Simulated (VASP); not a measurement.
Write the native input for VASP 6.6.1 that does the following.

| Item | Value |
| --- | --- |
| Task | single point |
| Functional | PBEsol |
| Dispersion | D3(BJ) |
| Potentials or basis | VASP PAW PBE potentials, release 64 (Sn_d, Zn, Cu, S) |
| Cutoff | 520 eV |
| k mesh | 7 × 7 × 7 |
| Occupations | fermi-dirac, width 0.05 eV |
| Spin | no spin polarisation |
| Dipole correction | no |
| Further INCAR settings | ALGO = Normal; EDIFF = 1e-06; NBANDS = 46 |

The structure of ZnCu2SnS4 lies in POSCAR:

```
ZnCu2SnS4
1.0
   -2.7171000000      2.7171000000      5.4248000000
    2.7171000000     -2.7171000000      5.4248000000
    2.7171000000      2.7171000000     -5.4248000000
Sn Zn Cu S
1 1 2 4
Direct
    0.5000000000      0.5000000000      0.0000000000
    0.2500000000      0.7500000000      0.5000000000
    0.7500000000      0.2500000000      0.5000000000
    0.0000000000      0.0000000000      0.0000000000
    0.6279900000      0.6283900000      0.5128000000
    0.8848100000      0.3720100000      0.0004000000
    0.1155900000      0.1151900000      0.4872000000
    0.3716100000      0.8844100000      0.9996000000
```

One way to write it, as run:

INCAR

```
  PREC = Accurate
  ENCUT = 520
  EDIFF = 1E-6
  ISMEAR = -1
  SIGMA = 0.05
  LREAL = F
  LASPH = T
  NELM = 80
  ALGO = Normal
  ISIF = 2
  LWAVE = F
  LCHARG = F
  GGA = PS
  IVDW = 12
  NBANDS = 46
```

KPOINTS

```
regular mesh
0
Gamma
  7 7 7
```

Potentials or basis: VASP PAW PBE potentials, release 64 (Sn_d, Zn, Cu, S).

The run is started by

```console
$ cat potpaw_PBE.64/Sn_d/POTCAR potpaw_PBE.64/Zn/POTCAR potpaw_PBE.64/Cu/POTCAR potpaw_PBE.64/S/POTCAR > POTCAR
$ mpirun -np 1 vasp_std > vasp.out
```

Results of the run:

The pressure is -3.8 GPa and the largest force is 0.622 eV/Å. The band gap on the k mesh is 0.26 eV and the dispersion energy per atom is -0.291 eV.

Caveat: three body term missing; the cell stands under tension; semilocal functionals underestimate gaps, and a narrow one can read as zero; the PAW data sets were made with another functional, which shifts forces and pressure a little; spin-orbit coupling is left out, which moves the levels of the heavy elements.

Wall time 13 min on 1 thread of Intel(R) Xeon(R) Platinum 8259CL CPU @ 2.50GHz (Skylake/Cascade Lake), with other jobs on the host, peak memory 0.6 GiB.
